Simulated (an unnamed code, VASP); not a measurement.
## Two plane-wave programs on NbWS4

```xyz
12
Lattice="-0.0001 3.2721 -0.0135 -2.0002 -0.0281 6.7655 11.3987 -0.0006 0.0713" Properties=species:S:1:pos:R:3 pbc="T T T"
Nb    3.6768   -0.0286    6.8030
Nb    9.3762   -0.0282    6.8332
W     2.8729    1.6360    0.0106
W     8.5718    1.6356    0.0483
S     2.7295    1.6008    5.2230
S     8.4250    1.6011    5.2557
S     4.7070    1.6418    1.5914
S    10.4097    1.6424    1.6236
S    -0.0567   -0.0345    5.2399
S     5.6402   -0.0352    5.2790
S     1.9219    0.0066    1.5461
S     7.6230    3.2783    1.5723
```

Change from the starting cell: cell x2, atoms moved at random (sigma 0.05 Å) and cell strained at random (1.5 %), then relaxed without symmetry.

Alike in both runs: functional PBE; k mesh 6 × 4 × 2; occupations gaussian, width 0.2 eV; no spin polarisation.

The unnamed code relaxed the structure, and its values are those at the end. VASP's run is a single point on that final structure, the one shown.

|  | VASP | unnamed code |
| --- | --- | --- |
| version | VASP 6.6.1 | unnamed code |
| potentials or method | VASP PAW PBE potentials, release 64 (Nb_sv, W_sv, S) | scalar-relativistic, plane waves, PAW |
| plane-wave cutoff (eV) | 500 | 420 |
| valence electrons in the cell | 102 | 102 |

The unnamed code gave:

| Property | Result |
| --- | --- |
| gap on the k mesh at the Fermi level (eV) | none |
| pressure (GPa) | 0.0 |
| rms of the force components (eV/Å) | 0.008 |

Problem. Estimate VASP's values.

Solution. gap on the k mesh at the Fermi level (eV): none; pressure (GPa): -0.2; rms of the force components (eV/Å): 0.010.

A gap of «none» marks a metal or a gap that the smearing closes.

Spin-orbit coupling is off throughout.

Cost of the runs:

|  | unnamed code | VASP |
| --- | --- | --- |
| wall time | 298 s | not given |
| run on | 1 thread | 1 core |
| processor | Intel Xeon at 2.5 GHz (Skylake/Cascade Lake) | virtual AMD Turin |
| launch command | `dft run input.yaml --threads 1 --pin off --max-ram 2560MiB --backend cpu --events-out ev --progress --plain --runs-dir out` | `mpirun -np 1 vasp_std > vasp.out` |

Each time is that of a single run on a shared host, so it is rough. The unnamed code's time covers its whole relaxation, of 5 steps. The unnamed code was a development build. These times show the scale of the cost.
